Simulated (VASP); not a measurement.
# Rb3HS: single point with LDA

The system is Rb3HS.

```
S H Rb
1.0
     5.68817    0.00000    0.00000
     0.00000    5.68817    0.00000
     0.00000    0.00000    5.68817
S H Rb
1 1 3
Direct
  0.00000 0.00000 0.00000
  0.50000 0.50000 0.50000
  0.50000 0.50000 0.00000
  0.50000 0.00000 0.50000
  0.00000 0.50000 0.50000
```

```json
{"Program": "VASP 6.6.1", "Task": "single point", "Functional": "LDA", "Potentials or basis": "VASP PAW LDA potentials, release 64 (S, H, Rb_sv)", "Cutoff": "500 eV", "k mesh": "4 × 4 × 4", "Occupations": "gaussian, width 0.05 eV", "Spin": "no spin polarisation", "Dipole correction": "no", "Further INCAR settings": "ALGO = Normal; EDIFF = 1e-06; NBANDS = 25"}
```

* Pressure: -3.1 GPa
* Band gap on the k mesh: 1.80 eV

Levels at points of the mesh, in eV from the valence-band top:
| k point | band 14 | band 15 | band 16 | band 17 | band 18 | band 19 | band 20 | band 21 |
| --- | --- | --- | --- | --- | --- | --- | --- | --- |
| (0.00, 0.00, 0.00) | -2.38 | 0.00 | 0.00 | 0.00 | 1.80 | 3.11 | 3.11 | 3.96 |
| (0.50, 0.00, 0.00) | -1.88 | -0.59 | -0.11 | -0.11 | 2.53 | 4.11 | 4.19 | 4.44 |
| (0.50, 0.50, 0.00) | -1.28 | -0.48 | -0.48 | -0.18 | 3.43 | 3.43 | 4.32 | 4.32 |
| (0.50, 0.50, 0.50) | -0.74 | -0.20 | -0.20 | -0.20 | 2.38 | 2.38 | 2.38 | 4.11 |

Run time: 56 s on 1 thread of Intel(R) Xeon(R) Processor (Emerald Rapids) (shared host), peak memory 0.22 GiB.

Caveat: the cell stands under tension. A k mesh can miss the band edges.
